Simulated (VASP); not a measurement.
# ZrB2 (P6/mmm) in VASP: electric field gradients with PBE

Aim: the electric field gradients of ZrB2 with PBE.

Program: VASP 6.6.1. These are calculated values, not measurements. Logs are shortened: lines on timing, memory, paths and dates and some standing lists are left out, and cuts for length are marked.

## Step 1: The cell of the first run

Symmetry: P6/mmm, No. 191, hexagonal system. The conventional cell has a = 3.170 Å, b = 3.170 Å, c = 3.533 Å, α = 90.00°, β = 90.00°, γ = 120.00°. Zr (site symmetry 6/mmm) has 12 B at 2.54 Å and 8 Zr at 3.17 to 3.53 Å within 3.6 Å. Within 2.4 Å of B (site symmetry -6m2) lie 3 B at 1.83 Å.

## Step 2: Electric field gradients, PBE

Contents of INCAR:

```
SYSTEM = ZrB2
PREC = Accurate
ENCUT = 420
EDIFF = 1E-8
ISMEAR = -1
SIGMA = 0.05
LREAL = .False.
LASPH = .True.
NELM = 120
ALGO = Normal
ISIF = 2
LWAVE = .False.
LCHARG = .False.
GGA = PE
LEFG = .True.
NBANDS = 16
GGA_COMPAT = .False.
```

Contents of KPOINTS:

```
regular mesh
0
Gamma
  17 17 13
  0 0 0
```

Contents of POSCAR:

```
ZrB2
1.0
    3.1700000000      0.0000000000      0.0000000000
   -1.5850000000      2.7453005300      0.0000000000
    0.0000000000      0.0000000000      3.5330000000
Zr B
1 2
Direct
    0.0000000000      0.0000000000      0.0000000000
    0.3333333333      0.6666666667      0.5000000000
    0.6666666667      0.3333333333      0.5000000000
```

Potentials or basis: VASP PAW PBE potentials, release 64 (Zr_sv, B).

Run with:

```
$ cat potpaw_PBE.64/Zr_sv/POTCAR potpaw_PBE.64/B/POTCAR > POTCAR
$ mpirun -np 1 vasp_std > vasp.out
```

OUTCAR:

```text
SYSTEM = ZrB2
   PREC = Accurate
   ENCUT = 420
   EDIFF = 1E-8
   ISMEAR = -1
   LREAL = .False.
   LASPH = .True.
   NELM = 120
   ISIF = 2
   GGA = PE

 ion  position               nearest neighbor table
   1  0.000  0.000  0.000-   2 2.54   3 2.54   2 2.54   3 2.54   3 2.54   3 2.54   2 2.54   2 2.54
                             3 2.54   3 2.54   2 2.54   2 2.54
   2  0.333  0.667  0.500-   3 1.83   3 1.83   3 1.83   1 2.54   1 2.54   1 2.54   1 2.54   1 2.54
                             1 2.54
   3  0.667  0.333  0.500-   2 1.83   2 1.83   2 1.83   1 2.54   1 2.54   1 2.54   1 2.54   1 2.54
                             1 2.54

  LATTYP: Found a hexagonal cell.
 ALAT       =     3.1700000000
 C/A-ratio  =     1.1145110410

  Lattice vectors:

 A1 = (   3.1700000000,   0.0000000000,   0.0000000000)
 A2 = (  -1.5850000000,   2.7453005300,   0.0000000000)
 A3 = (   0.0000000000,   0.0000000000,   3.5330000000)

Analysis of symmetry for initial positions (statically):
=====================================================================
 Subroutine PRICEL returns:
 Original cell was already a primitive cell.

 Routine SETGRP: Setting up the symmetry group for a
 hexagonal supercell.

 Subroutine GETGRP returns: Found 24 space group operations
 (whereof 24 operations were pure point group operations)
 out of a pool of 24 trial point group operations.

The static configuration has the point symmetry D_6h.

Analysis of symmetry for dynamics (positions and initial velocities):
=====================================================================
 Subroutine PRICEL returns:
 Original cell was already a primitive cell.

 Routine SETGRP: Setting up the symmetry group for a
 hexagonal supercell.

 Subroutine GETGRP returns: Found 24 space group operations
 (whereof 24 operations were pure point group operations)
 out of a pool of 24 trial point group operations.

The dynamic configuration has the point symmetry D_6h.

 Subroutine INISYM returns: Found 24 space group operations
 (whereof 24 operations are pure point group operations),
 and found     1 'primitive' translations

----------------------------------------------------------------------------------------

                                     Primitive cell

  volume of cell :      30.7463

  direct lattice vectors                    reciprocal lattice vectors
     3.170000000  0.000000000  0.000000000     0.315457413  0.182129422  0.000000000
    -1.585000000  2.745300530  0.000000000     0.000000000  0.364258845  0.000000000
     0.000000000  0.000000000  3.533000000     0.000000000  0.000000000  0.283045570

  length of vectors
     3.170000000  3.170000000  3.533000000     0.364258845  0.364258845  0.283045570

  position of ions in fractional coordinates (direct lattice)
     0.000000000  0.000000000  0.000000000
     0.333333333  0.666666667  0.500000000
     0.666666667  0.333333333  0.500000000

  ion indices of the primitive-cell ions
   primitive index   ion index
                 1           1
                 2           2
                 3           3

----------------------------------------------------------------------------------------

 KPOINTS: regular mesh

Automatic generation of k-mesh.
 Grid dimensions read from file:
 generate k-points for:   17   17   13

 Generating k-lattice:

  Cartesian coordinates                     Fractional coordinates (reciprocal lattice)
     0.018556318  0.010713495  0.000000000     0.058823529  0.000000000  0.000000000
     0.000000000  0.021426991  0.000000000     0.000000000  0.058823529  0.000000000
     0.000000000  0.000000000  0.021772736     0.000000000  0.000000000  0.076923077

  Length of vectors
     0.021426991  0.021426991  0.021772736

  Shift w.r.t. Gamma in fractional coordinates (k-lattice)
     0.000000000  0.000000000  0.000000000

 Subroutine IBZKPT returns following result:
[... 36 lines left out ...]
   ions per type =               1   2
   NGX,Y,Z   is equivalent  to a cutoff of  12.59, 12.59, 11.29 a.u.
   NGXF,Y,Z  is equivalent  to a cutoff of  25.17, 25.17, 22.59 a.u.
 SYSTEM =  ZrB2
   PREC   = accura    normal or accurate (medium, high low for compatibility)
   ISTART =      0    job   : 0-new  1-cont  2-samecut
   ICHARG =      2    charge: 1-file 2-atom 10-const
   ISPIN  =      1    spin polarized calculation?
   LNONCOLLINEAR =      F non collinear calculations
   LSORBIT =      F    spin-orbit coupling
   LASPH  =      T    aspherical Exc in radial PAW
   ENCUT  =  420.0 eV  30.87 Ry    5.56 a.u.   5.30  5.30  5.90*2*pi/ulx,y,z
   NELM   =    120;   NELMIN=  2; NELMDL= -5     # of ELM steps
   EDIFF  = 0.1E-07   stopping-criterion for ELM
   LREAL  =      F    real-space projection
   EDIFFG = 0.1E-06   stopping-criterion for IOM
   NSW    =      0    number of steps for IOM
   IBRION =     -1    ionic relax: 0-MD 1-quasi-New 2-CG
   NFREE  =      0    steps in history (QN), initial steepest desc. (CG)
   ISIF   =      2    stress and relaxation
   ISYM   =      2    0-nonsym 1-usesym 2-fastsym
   POTIM  = 0.5000    time-step for ionic-motion
   TEBEG  =    0.0;   TEEND  =   0.0 temperature during run
   PSTRESS=    0.0 pullay stress
   NELECT =      18.0000    total number of electrons
   NUPDOWN=      -1.0000    fix difference up-down
   EMIN   =  10.00;   EMAX   =-10.00  energy-range for DOS
   EFERMI =   0.00;   METHOD = LEGACY
   ISMEAR =    -1;   SIGMA  =   0.05  broadening in eV -4-tet -1-fermi 0-gaus
   EFERMI_NEDOS =   21; number of points for ismear=-14 and -15
   IALGO  =     38    algorithm
   IMIX   =      4    mixing-type and parameters
     AMIX     =   0.40;   BMIX     =  1.00
     AMIX_MAG =   1.60;   BMIX_MAG =  1.00
  volume/ion in A,a.u.               =      10.25        69.16
  Fermi-wavevector in a.u.,A,eV,Ry     =   1.369519  2.588016 25.518847  1.875582
  Thomas-Fermi vector in A             =   2.495387
   LORBIT       =      0    0 simple, 1 ext, 2 COOP (PROOUT), +10 PAW based schemes
   GGA     = PE    functional components
   LHFCALC =     F    Hartree Fock is set to
   AEXX    =    0.0000 exact exchange contribution
   IVDW    =     0    specifies the selected vdW correction
   LEPSILON=     F    determine dielectric tensor
   LRPA    =     F    only Hartree local field effects (RPA)
 non-spin polarized calculation
  energy-cutoff  :      420.00
  volume of cell :       30.75
 maximum number of plane-waves:       619
 NGX is ok and might be reduce to    24

 number of electron      18.0000000 magnetization

 Free energy of the ion-electron system (eV)
  ---------------------------------------------------
  ext. energy  EPLUGINS =         0.00000000
  ---------------------------------------------------
  free energy    TOTEN  =       -24.97884419 eV

  energy without entropy =      -24.97714105  energy(sigma->0) =      -24.97799262

 E-fermi :  10.6036     XC(G=0): -12.4434

 val. band max:       10.5986194515   @ k =   0.0588   0.0588   0.4615
 cond. band min:      10.6162333437   @ k =   0.2353   0.1765   0.0769
 fundamental gap:      0.0176138922
 Fermi energy:        10.6036144922

 k-point     1 :       0.0000    0.0000    0.0000
  band No.  band energies     occupation
      1     -38.1031      2.00000
      2     -16.2915      2.00000
      3     -15.7362      2.00000
      4     -15.7362      2.00000
      5      -2.2050      2.00000
      6       7.8954      2.00000
[... 433 lines left out ...]
      3     -16.1743      2.00000
      4     -15.9421      2.00000
      5      -0.5077      2.00000
      6       4.9288      2.00000
[... 8 lines left out ...]
     15      17.7457      0.00000
     16      19.1442      0.00000

 [... further k-points ...]

------------------------ aborting loop because EDIFF is reached ----------------------------------------

  FORCE on cell =-STRESS in cart. coord.  units (eV):
  Direction    XX          YY          ZZ          XY          YZ          ZX
  --------------------------------------------------------------------------------------
  -------------------------------------------------------------------------------------
  Total        0.1375007      0.1375007      0.2636125      0.0000000      0.0000000      0.0000000
  in kB        7.1651093      7.1651093     13.7367455      0.0000000      0.0000000      0.0000000
  external PRESSURE =       9.3556547 kB  Pullay stress =       0.0000000 kB

 VOLUME and BASIS-vectors are now :
 -----------------------------------------------------------------------------
  energy-cutoff  :      420.00
  volume of cell :       30.75
      direct lattice vectors                 reciprocal lattice vectors
     3.170000000  0.000000000  0.000000000     0.315457413  0.182129422  0.000000000
    -1.585000000  2.745300530  0.000000000     0.000000000  0.364258845  0.000000000
     0.000000000  0.000000000  3.533000000     0.000000000  0.000000000  0.283045570

 POSITION                                       TOTAL-FORCE (eV/Angst)
 -----------------------------------------------------------------------------------
      0.00000      0.00000      0.00000         0.000000      0.000000      0.000000
     -0.00000      1.83020      1.76650        -0.000000      0.000000      0.000000
      1.58500      0.91510      1.76650         0.000000     -0.000000      0.000000
 -----------------------------------------------------------------------------------
    total drift:                               -0.000000      0.000000      0.000000

  FREE ENERGIE OF THE ION-ELECTRON SYSTEM (eV)
  ---------------------------------------------------
  free  energy   TOTEN  =       -24.9788441863 eV

  energy  without entropy=      -24.9771410532  energy(sigma->0) =      -24.97799262

 Electric field gradients (V/A^2)
---------------------------------------------------------------------
 ion       V_xx      V_yy      V_zz      V_xy      V_xz      V_yz
---------------------------------------------------------------------
   1     -20.895   -20.895    41.789    -0.000    -0.000    -0.000
   2      -0.887    -0.887     1.775    -0.000     0.000    -0.000
   3      -0.887    -0.887     1.775    -0.000     0.000     0.000
---------------------------------------------------------------------

 Electric field gradients after diagonalization (V/A^2)
 (convention: |V_zz| > |V_xx| > |V_yy|)
----------------------------------------------------------------------
 ion       V_xx      V_yy      V_zz     asymmetry (V_yy - V_xx)/ V_zz
----------------------------------------------------------------------
   1     -20.895   -20.895    41.789       0.000
   2      -0.887    -0.887     1.775       0.000
   3      -0.887    -0.887     1.775       0.000
----------------------------------------------------------------------

           NMR quadrupolar parameters

 Cq : quadrupolar parameter    Cq=e*Q*V_zz/h
 eta: asymmetry parameters     (V_yy - V_xx)/ V_zz
 Q  : nuclear electric quadrupole moment in mb (millibarn)
----------------------------------------------------------------------
 ion       Cq(MHz)       eta       Q (mb)
----------------------------------------------------------------------
   1       0.101       0.000       1.000
   2       0.004       0.000       1.000
   3       0.004       0.000       1.000
----------------------------------------------------------------------
```

Wall time 68 s (1 thread of Intel Xeon (Emerald Rapids), shared host); peak memory 0.2 GiB.

Results:

- Free energy: -24.9788 eV
- Pressure: 0.9 GPa
- Band gap on the k mesh: zero (bands 9 and 10 overlap by 1.23 eV)
- Largest electric field gradient by atom: Zr +41.8; B +1.8 V/Å²

Stress tensor (GPa, compression positive):
```
0.72 0.00 0.00
0.00 0.72 0.00
0.00 0.00 1.37
```

Electric field gradients, principal values (V/Å²):
| atom | least | middle | greatest (by size) |
| --- | --- | --- | --- |
| 1 Zr | -20.895 | -20.895 | 41.789 |
| 2 B | -0.887 | -0.887 | 1.775 |
| 3 B | -0.887 | -0.887 | 1.775 |

Caveat: without QUAD_EFG the Cq values of the log hold for a quadrupole moment of 1 mb, not for the nuclei.
